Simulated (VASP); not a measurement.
Crystal: Mn.

```
Mn
1.0
     2.50594    0.00000    0.00000
    -1.25297    2.17021    0.00000
     0.00000    0.00000    4.05963
Mn
2
Direct
  0.33333 0.66667 0.25000
  0.66667 0.33333 0.75000
```

| Property | Result |
| --- | --- |
| Program | VASP 6.6.1 |
| Task | relaxation of cell and atoms |
| Functional | PBE |
| Potentials or basis | VASP PAW PBE potentials, release 64 (Mn_pv) |
| Cutoff | 600 eV |
| k mesh | 17 × 17 × 9 |
| Occupations | fermi-dirac, width 0.05 eV |
| Spin | no spin polarisation |

At the start: pressure -8.1 GPa; volume 11.04 Å³/atom.

Question: How do energy, volume and symmetry change on relaxing?

Answer: Over 6 steps the energy falls by 9.0 meV/atom and the volume is 10.70 Å³/atom (-3.1 %); space group P6_3/mmc (No. 194, to 0.05 Å).

Step by step:
```csv
step,energy change (eV),largest force (eV/Å),pressure (GPa),volume (Å³)
1,0.0000,0.0000,-8.10,22.08
2,0.0322,0.0000,15.94,20.34
3,-0.0179,0.0000,-0.11,21.41
4,-0.0179,0.0000,0.08,21.39
5,-0.0179,0.0000,0.07,21.39
6,-0.0179,0.0000,0.06,21.39
```

Final structure:
```cif
data_structure
_symmetry_space_group_name_H-M 'P 1'
_symmetry_Int_Tables_number 1
_cell_length_a 2.4815
_cell_length_b 2.4815
_cell_length_c 4.0119
_cell_angle_alpha 90.000
_cell_angle_beta 90.000
_cell_angle_gamma 120.000
_cell_volume 21.39
loop_
_atom_site_label
_atom_site_type_symbol
_atom_site_fract_x
_atom_site_fract_y
_atom_site_fract_z
_atom_site_occupancy
Mn1 Mn 0.33333 0.66667 0.25000 1
Mn2 Mn 0.66667 0.33333 0.75000 1
```

Caveat: the run has no spin polarisation.

Timing: the PBE cell relaxation behind this (2 atoms in its input) took 1.8 min of wall time on one MPI rank of Intel Xeon Platinum 8488C (Sapphire Rapids). The command was `mpirun -np 1 vasp_std > vasp.out`. The host was shared with other jobs.
